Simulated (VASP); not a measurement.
Wanted: the native input for a VASP 6.6.1 run.

```
Task                   : single point
Functional             : PBE
Potentials or basis    : VASP PAW PBE potentials, release 64 (Nd)
Cutoff                 : 690 eV
k mesh                 : 6 × 6 × 2
Occupations            : gaussian, width 0.05 eV
Spin                   : collinear spin, ferromagnetic start
Starting moments       : [3.0, 3.0, 3.0, 3.0] μB
Dipole correction      : no
Second try             : not_converged
Further INCAR settings : ALGO = All; EDIFF = 1e-06; NBANDS = 40
```

The structure of Nd lies in POSCAR:

```
Nd
1.0
    3.6757502486      0.0000000000      0.0000000000
   -1.8378751243      3.1832930933      0.0000000000
    0.0000000000      0.0000000000     11.7915215960
Nd
4
Direct
    0.0000000000      0.0000000000      0.0000000000
    0.0000000000      0.0000000000      0.5000000000
    0.3333333333      0.6666666667      0.2500000000
    0.6666666667      0.3333333333      0.7500000000
```

One way to write it, as run:

INCAR

```
SYSTEM = Nd
  ALGO = All
  EDIFF = 1E-6
  ENCUT = 690
  GGA = PE
  GGA_COMPAT = .FALSE.
  ISEARCH = 1
  ISIF = 2
  ISMEAR = 0
  ISPIN = 2
  KPAR = 4
  LASPH = .TRUE.
  LCHARG = .FALSE.
  LMAXMIX = 6
  LORBIT = 11
  LREAL = .FALSE.
  LWAVE = .FALSE.
  MAGMOM = 3 3 3 3
  NBANDS = 40
  NELM = 300
  PREC = Accurate
  SIGMA = 0.05
```

KPOINTS

```
k-points
0
G
  6 6 2
  0 0 0
```

Potentials or basis: VASP PAW PBE potentials, release 64 (Nd).

Run with:

```console
$ cat potpaw_PBE.64/Nd/POTCAR > POTCAR
$ mpirun -np 4 vasp_std > vasp.out
```

Results of the run:

```
Pressure                                              : 0.2 GPa
Net moment                                            : 16.77 μB per cell
Site moments                                          : Nd +3.40, +3.39 (each value once) μB
Valence electrons inside the program's atomic spheres : Nd 11.21
```

Caveat: the magnetic or orbital state may not be the lowest.

It took 21 min on 4 MPI ranks on Intel(R) Xeon(R) Platinum 8375C CPU @ 2.90GHz (Ice Lake), on a shared host, peak memory 0.67 GiB a rank.
